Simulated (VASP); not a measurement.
**Rh: single point with PBEsol**

The system is Rh.

```
Rh
1.0
     2.64905    0.00000    0.00000
    -1.32452    2.29414    0.00000
     0.00000    0.00000    4.36206
Rh
2
Direct
  0.66667 0.33333 0.75000
  0.33333 0.66667 0.25000
```

This isn't the form of Rh at room conditions, which is fcc.

```json
{
 "Program": "VASP 6.6.1",
 "Task": "single point",
 "Functional": "PBEsol",
 "Potentials or basis": "VASP PAW PBE potentials, release 64 (Rh_pv)",
 "Cutoff": "500 eV",
 "k mesh": "21 × 21 × 12",
 "Occupations": "gaussian, width 0.15 eV",
 "Spin": "no spin polarisation",
 "Dipole correction": "no",
 "Further INCAR settings": "ALGO = Normal; EDIFF = 1e-06; NBANDS = 22"
}
```

```
Pressure               : 6.9 GPa
Band gap on the k mesh : zero (bands 15 and 16 overlap by 2.57 eV)
```

Stress tensor (GPa, compression positive):
```
9.08 0.00 0.00
0.00 9.08 0.00
0.00 0.00 2.68
```

Levels at points of the mesh, in eV from the Fermi level:
| k point | band 11 | band 12 | band 13 | band 14 | band 15 | band 16 | band 17 | band 18 | band 19 | band 20 |
| --- | --- | --- | --- | --- | --- | --- | --- | --- | --- | --- |
| (0.00, 0.00, 0.00) | -3.22 | -2.70 | -2.70 | -1.89 | -1.89 | 0.17 | 0.17 | 0.42 | 8.69 | 15.92 |
| (0.00, 0.00, 0.50) | -3.30 | -3.30 | -3.30 | -3.30 | -0.44 | -0.44 | -0.44 | -0.44 | 14.79 | 14.79 |

Run time: 2.2 min on 1 thread of Intel Xeon 8481C (shared host), peak memory 0.25 GiB.

Caveat: the stress differs along the axes, from 3 to 9 GPa; the PAW data sets were made with another functional, which shifts forces and pressure a little.
